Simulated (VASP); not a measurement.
Wanted: the native input for a VASP 6.6.1 run.

| Item | Value |
| --- | --- |
| Task | electric field gradients |
| Functional | PBE |
| Potentials or basis | VASP PAW PBE potentials, release 64 (Mn_pv, As) |
| Cutoff | 400 eV |
| k mesh | 12 × 12 × 8 |
| Occupations | gaussian, width 0.05 eV |
| Spin | collinear spin, ferromagnetic start |
| Starting moments | [3.14, 3.14, 0.0, 0.0] μB |
| Dipole correction | no |
| Further INCAR settings | ALGO = Normal; EDIFF = 1e-08; NBANDS = 30 |

The structure of MnAs lies in POSCAR:

```
MnAs
1.0
    3.7100000000      0.0000000000      0.0000000000
   -1.8550000000      3.2129542480      0.0000000000
    0.0000000000      0.0000000000      5.6910000000
Mn As
2 2
Direct
    0.0000000000      0.0000000000      0.0000000000
    0.0000000000      0.0000000000      0.5000000000
    0.3333333333      0.6666666667      0.2500000000
    0.6666666667      0.3333333333      0.7500000000
```

These files were run (other wordings do the same):

INCAR

```
PREC     = Accurate       # precision mode
ENCUT    = 400            # plane-wave cutoff, eV
EDIFF    = 1E-8           # SCF threshold, eV
ISMEAR   = 0              # smearing method
SIGMA    = 0.05           # smearing width, eV
LREAL    = F              # projectors in reciprocal space
LASPH    = T              # aspherical terms in the spheres
NELM     = 200            # most SCF steps
ALGO     = Normal         # electronic algorithm
ISIF     = 2              # what is computed and relaxed
LWAVE    = F              # write WAVECAR
LCHARG   = F              # write CHGCAR
ISPIN    = 2              # spin polarisation
MAGMOM   = 3.14 3.14 0 0  # initial moments
LORBIT   = 11             # projections on sites
LMAXMIX  = 4              # l up to which the mixer works
GGA      = PE             # functional
LEFG     = T            
NBANDS   = 30             # bands
GGA_COMPAT= F
```

KPOINTS

```
Automatic mesh
0
Gamma
  12 12 8
```

Potentials or basis: VASP PAW PBE potentials, release 64 (Mn_pv, As).

The run is started by

```console
$ cat potpaw_PBE.64/Mn_pv/POTCAR potpaw_PBE.64/As/POTCAR > POTCAR
$ mpirun -np 1 vasp_std > vasp.out
```

Results of the run:

| Quantity | Value |
| --- | --- |
| Pressure | -4.0 GPa |
| Net moment | 6.23 μB per cell |
| Site moments | Mn +3.19; As -0.13 μB |
| Largest electric field gradient by atom | Mn -38.9; As +11.9 V/Å² |
| Valence electrons inside the program's atomic spheres | Mn 11.58; As 2.79 |

Caveat: the cell stands under tension; without QUAD_EFG the Cq values of the log hold for a quadrupole moment of 1 mb, not for the nuclei; the run started ferromagnetic, and an antiferromagnetic order may lie lower in energy.

Wall time 10 min on 1 thread of Intel Xeon 8259CL, with other jobs on the host, peak memory 0.28 GiB.
